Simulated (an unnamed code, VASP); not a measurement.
## H7Rh2: VASP beside the unnamed code

The input INCAR:

```
SYSTEM = H7Rh2
PREC = Accurate
ENCUT = 520
EDIFF = 1E-7
ISMEAR = 0
SIGMA = 0.1
LREAL = .FALSE.
LASPH = .TRUE.
NELM = 80
ALGO = Normal
ISIF = 2
LWAVE = .FALSE.
LCHARG = .FALSE.
GGA = PE
NBANDS = 28
```

Contents of KPOINTS:

```
Automatic mesh
0
G
  6 6 4
  0 0 0
```

File POSCAR:

```
H7Rh2
1.0
    4.0156316700      0.0000000000      0.0000000000
   -2.0078158300      3.4776390400      0.0000000000
    0.0000000000      0.0000000000      5.6990075100
H Rh
7 2
Direct
    0.3333333300      0.6666666700      0.2276205100
    0.3333333300      0.6666666700      0.7723794900
    0.6666666700      0.3333333300      0.7723794900
    0.6666666700      0.3333333300      0.2276205100
    0.0000000000      0.0000000000      0.5983159500
    0.0000000000      0.0000000000      0.4016840500
    0.0000000000      0.0000000000      0.0000000000
    0.3333333300      0.6666666700      0.5000000000
    0.6666666700      0.3333333300      0.5000000000
```

Input for the unnamed code:

```yaml
crystal:
  lattice:
    - [4.01563167, 0.0, 0.0]
    - [-2.00781583, 3.47763904, 0.0]
    - [0.0, 0.0, 5.69900751]
  atoms:
    - { symbol: H, position: [0.33333333, 0.66666667, 0.22762051] }
    - { symbol: H, position: [0.33333333, 0.66666667, 0.77237949] }
    - { symbol: H, position: [0.66666667, 0.33333333, 0.77237949] }
    - { symbol: H, position: [0.66666667, 0.33333333, 0.22762051] }
    - { symbol: H, position: [0.0, 0.0, 0.59831595] }
    - { symbol: H, position: [0.0, 0.0, 0.40168405] }
    - { symbol: H, position: [0.0, 0.0, 0.0] }
    - { symbol: Rh, position: [0.33333333, 0.66666667, 0.5] }
    - { symbol: Rh, position: [0.66666667, 0.33333333, 0.5] }
basis:
  ecutwfc: 420
kpoints:
  mp_grid: { grid: [6, 6, 4] }
hamiltonian:
  xc: pbe
scf:
  occupations: { method: gaussian, width: 0.1 }
  lower_state_search: "off"
output:
  forces: true
  stress: true
  eigenvalues: true
```

Alike in both runs: task single point; functional PBE; k mesh 6 × 6 × 4; occupations gaussian, width 0.1 eV; no spin polarisation.

|  | VASP | unnamed code |
| --- | --- | --- |
| version | VASP 6.6.1 | unnamed code |
| potentials or method | VASP PAW PBE potentials, release 64 (H, Rh_pv) | scalar-relativistic, plane waves, PAW |
| plane-wave cutoff (eV) | 520 | 420 |
| valence electrons in the cell | 37 | 41 |

The unnamed code gave:

```
gap on the k mesh at the Fermi level (eV)                     : none
pressure (GPa)                                                : 14.6
traceless stress, the component that is largest in VASP (GPa) : 4.55
rms of the force components (eV/Å)                            : 0.895
```

Q: Which values does VASP return?

A: gap on the k mesh at the Fermi level (eV): none; pressure (GPa): 14.6; traceless stress, the component that is largest in VASP (GPa): 4.59; rms of the force components (eV/Å): 0.902.

Atom by atom the forces differ by 0.007 eV/Å (rms over components). A gap of «none» marks a metal or a gap that the smearing closes. The functional is the same, so the differences come from potentials, cutoffs and numerics. VASP's potentials hold 37 valence electrons a cell and the unnamed code's 41, so a difference there can come from the potentials and not from the codes.

Time and hardware:

|  | VASP | unnamed code |
| --- | --- | --- |
| wall time | not given | 1.6 s |
| run on | 1 core | 1 thread |
| processor | AMD EPYC 7R43 (Zen 3) | Intel Xeon 6975P-C (Granite Rapids) |
| launch command | `mpirun -np 1 vasp_std > vasp.out` | `dft run input.yaml --threads 1 --pin off --max-ram 2560MiB --backend cpu --events-out ev --progress --plain --runs-dir out` |

Each time is that of a single run on a host shared with other jobs, which can slow it. A run may also have computed things that aren't shown. The unnamed code was a development build.
